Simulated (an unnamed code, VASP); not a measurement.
**Two plane-wave programs on MnS**

```xyz
2
Lattice="0.0000 2.6045 2.6045 2.6045 0.0000 2.6045 2.6045 2.6045 0.0000" Properties=species:S:1:pos:R:3 pbc="T T T"
Mn    0.0000    0.0000    0.0000
S     2.6045    2.6045    2.6045
```

Alike in both runs: task single point; functional PBE; k mesh 9 × 9 × 9; occupations gaussian, width 0.019 eV; collinear spin.

```csv
,VASP,unnamed code
version,VASP 6.6.1,unnamed code
potentials or method,"VASP PAW PBE potentials, release 64 (Mn_pv, S)",unnamed-code PAW
plane-wave cutoff (eV),520,420
valence electrons in the cell,19,21
```

VASP gave:

| Quantity | Value |
| --- | --- |
| gap on the k mesh at the Fermi level (eV) | none |
| pressure (GPa) | -2.9 |
| net moment per atom (μB) | 2.36 |
| size of the moment on the site where the two differ most (μB) | 4.26 |

Problem. Which values does the unnamed code return?

Solution. gap on the k mesh at the Fermi level (eV): none; pressure (GPa): -2.8; net moment per atom (μB): 2.36; size of the moment on the site where the two differ most (μB): 4.21.

Site moments also hang on the region over which each program counts them. A gap of «none» marks a metal or a gap that the smearing closes. VASP's potentials hold 19 valence electrons a cell and the unnamed code's 21, so a difference there can come from the potentials and not from the codes.

Run times:

- unnamed code: 1.6 s of wall time on 2 threads of an Arm Neoverse V2, started by `dft run input.yaml --threads 2 --pin off --max-ram 5632MiB --backend cpu --events-out ev --progress --plain --runs-dir out`.

Each run was timed once on a shared host, so it is rough. A time includes anything else that the run computed. The unnamed code was a development build.
